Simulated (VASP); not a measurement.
A run of VASP 6.6.1:

INCAR

```
SYSTEM = CdTeH2
ALGO = Normal
DIPOL = 0.5 0.5 0.318
EDIFF = 1E-6
ENCUT = 400
GGA = PE
GGA_COMPAT = .False.
IDIPOL = 3
ISIF = 2
ISMEAR = 0
IVDW = 12
LASPH = .True.
LCHARG = .False.
LDIPOL = .True.
LREAL = .False.
LWAVE = .False.
NBANDS = 18
NELM = 120
NELMDL = -8
PREC = Accurate
SIGMA = 0.05
```

File KPOINTS:

```
k-points
0
Gamma
  6 6 1
  0 0 0
```

The input POSCAR:

```
CdTeH2
1.0
    4.6795477151      0.0000000000      0.0000000000
   -2.3397738575      4.0526071995      0.0000000000
    0.0000000000      0.0000000000     18.5299487853
Cd Te H
1 1 2
Direct
    0.3333333333      0.6666666667      0.2444663414
    0.6666666667      0.3333333333      0.2158667596
   -0.0462665121      0.0462665121      0.4063664111
    0.0462665121     -0.0462665121      0.4063664111
```

Potentials or basis: VASP PAW PBE potentials, release 64 (Cd, Te, H).

Launch:

```sh
$ cat potpaw_PBE.64/Cd/POTCAR potpaw_PBE.64/Te/POTCAR potpaw_PBE.64/H/POTCAR > POTCAR
$ mpirun -np 1 vasp_std > vasp.out
```

Hardware: 1 thread of Intel(R) Xeon(R) 6975P-C (Granite Rapids) (shared host).

**Question.** How long does it take, and how much memory?

**Answer.** It took 110 s on 1 thread of Intel(R) Xeon(R) 6975P-C (Granite Rapids) (shared host), peak memory 0.37 GiB. Counts: scf iterations 24, k points 13.
